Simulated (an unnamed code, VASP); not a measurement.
**GaP in VASP and in the unnamed code**

```xyz
8
Lattice="3.8541 0.0000 0.0000 0.0000 5.4505 0.0000 0.0000 0.0000 24.6011" Properties=species:S:1:pos:R:3 pbc="T T T"
Ga    1.9270    2.7252    9.0000
Ga    0.0000    0.0000   10.9270
Ga    1.9270    2.7340   12.9477
Ga    0.0000   -0.3415   14.4064
P     0.0000    1.3626    9.0000
P     1.9270    4.0879   10.9270
P     0.0000    1.3874   12.8672
P     1.9270    3.9445   14.9891
```

Alike in both runs: task single point; functional PBE; dispersion D3(BJ); k mesh 7 × 5 × 1; occupations gaussian, width 0.05 eV; no spin polarisation.

|  | VASP | unnamed code |
| --- | --- | --- |
| version | VASP 6.6.1 | unnamed code |
| potentials or method | VASP PAW PBE potentials, release 64 (Ga_d, P) | scalar-relativistic, plane waves, PAW |
| plane-wave cutoff (eV) | 400 | 420 |
| valence electrons in the cell | 72 | 72 |

|  | VASP | unnamed code | unnamed code less VASP |
| --- | --- | --- | --- |
| gap on the k mesh at the Fermi level (eV) | 0.90 | 0.91 | +0.011 |
| rms of the force components (eV/Å) | 0.491 | 0.489 | -0.0020 |

Run times:

- unnamed code: 5.7 s of wall time on 2 threads of an AMD EPYC 9R45 (Zen 5), started by `dft run input.yaml --threads 2 --pin off --max-ram 4423MiB --backend cpu --events-out ev --progress --plain --runs-dir out`.

Each run was timed once on a shared host, so it is rough. A run may also have computed things that aren't shown. The unnamed code was a development build.
